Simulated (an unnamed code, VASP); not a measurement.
**CaBeF2 in VASP and in the unnamed code**

```
Ca Be F
1.0
     0.00000    4.02143    4.02143
     4.02143    0.00000    4.02143
     4.02143    4.02143    0.00000
Ca Be F
2 2 4
Direct
  0.50000 0.50000 0.50000
  0.75000 0.75000 0.75000
  0.00000 0.00000 0.00000
  0.25000 0.25000 0.25000
  0.62500 0.12500 0.12500
  0.12500 0.62500 0.12500
  0.12500 0.12500 0.62500
  0.12500 0.12500 0.12500
```

Alike in both runs: task relaxation of cell and atoms; functional PBE; k mesh 8 × 8 × 8; occupations gaussian, width 0.1 eV; no spin polarisation.

|  | VASP | unnamed code |
| --- | --- | --- |
| version | VASP 6.6.1 | unnamed code |
| potentials or method | VASP PAW PBE potentials, release 64 (Ca_sv, Be, F) | scalar-relativistic, plane waves, PAW |
| plane-wave cutoff (eV) | 600 | 420 |
| valence electrons in the cell | 52 | 52 |

```tsv
	VASP	unnamed code	unnamed code less VASP
gap on the k mesh at the Fermi level, each at its own relaxed structure (eV)	none	none	-
relaxed volume (Å³/atom)	16.26	16.32	+0.060
relaxed length of the cell vector where the two differ most in proportion (Å)	5.687	5.694	+0.0070
```

A gap of «none» marks a metal or a gap that the smearing closes.

Noted on VASP's run: the relaxation stopped at its first step, so nothing moved.

Time and hardware:

- unnamed code: 25 s of wall time on 1 thread of an Arm Neoverse V2, started by `dft run input.yaml --threads 1 --pin off --max-ram 2048MiB --backend cpu --events-out ev --progress --plain --runs-dir out`.

Each run was timed once on a shared host, so it is rough. The unnamed code's time covers its whole relaxation, of 4 steps. The unnamed code was a development build. These times show the scale of the cost.
